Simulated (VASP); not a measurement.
Wanted: the native input for a VASP 6.6.1 run.

```
Task                   : single point
Functional             : LDA
Potentials or basis    : VASP PAW LDA potentials, release 64 (In_d, Pt)
Cutoff                 : 500 eV
k mesh                 : 4 × 4 × 4
Occupations            : fermi-dirac, width 0.05 eV
Spin                   : no spin polarisation
Dipole correction      : no
Further INCAR settings : ALGO = Normal; EDIFF = 1e-06; NBANDS = 30
```

The structure of InPt3 lies in POSCAR:

```
InPt3
1.0
    3.9880000000      0.0000000000      0.0000000000
    0.0000000000      3.9880000000      0.0000000000
    0.0000000000      0.0000000000      3.9880000000
In Pt
1 3
Direct
    0.9912900000      0.0044800000      0.9889800000
    0.5016600000      0.5003300000      0.0050800000
    0.9969900000      0.4990700000      0.4946700000
    0.5004700000      0.9906800000      0.5021500000
```

One way to write it, as run:

INCAR

```
SYSTEM = InPt3
  PREC = Accurate
  ENCUT = 500
  EDIFF = 1E-6
  ISMEAR = -1
  SIGMA = 0.05
  LREAL = .FALSE.
  LASPH = .TRUE.
  NELM = 120
  ALGO = Normal
  ISIF = 2
  LWAVE = .FALSE.
  LCHARG = .FALSE.
  GGA = CA
  NBANDS = 30
  GGA_COMPAT = .FALSE.
```

KPOINTS

```
regular mesh
0
G
  4 4 4
  0 0 0
```

Potentials or basis: VASP PAW LDA potentials, release 64 (In_d, Pt).

Run with:

```sh
$ cat potpaw_LDA.64/In_d/POTCAR potpaw_LDA.64/Pt/POTCAR > POTCAR
$ mpirun -np 1 vasp_std > vasp.out
```

It gave:

- Pressure: -3.4 GPa
- Largest force: 0.461 eV/Å
- Band gap on the k mesh: zero (an odd number of electrons rules out a gap without spin polarisation)

Caveat: the k points lie up to 0.39 Å⁻¹ apart, too coarse for converged energies and pressures of a metal; spin-orbit coupling is left out, which moves the levels of the heavy elements.

Wall time 59 s on 1 thread of Intel Xeon 8481C (shared host), peak memory 0.19 GiB.
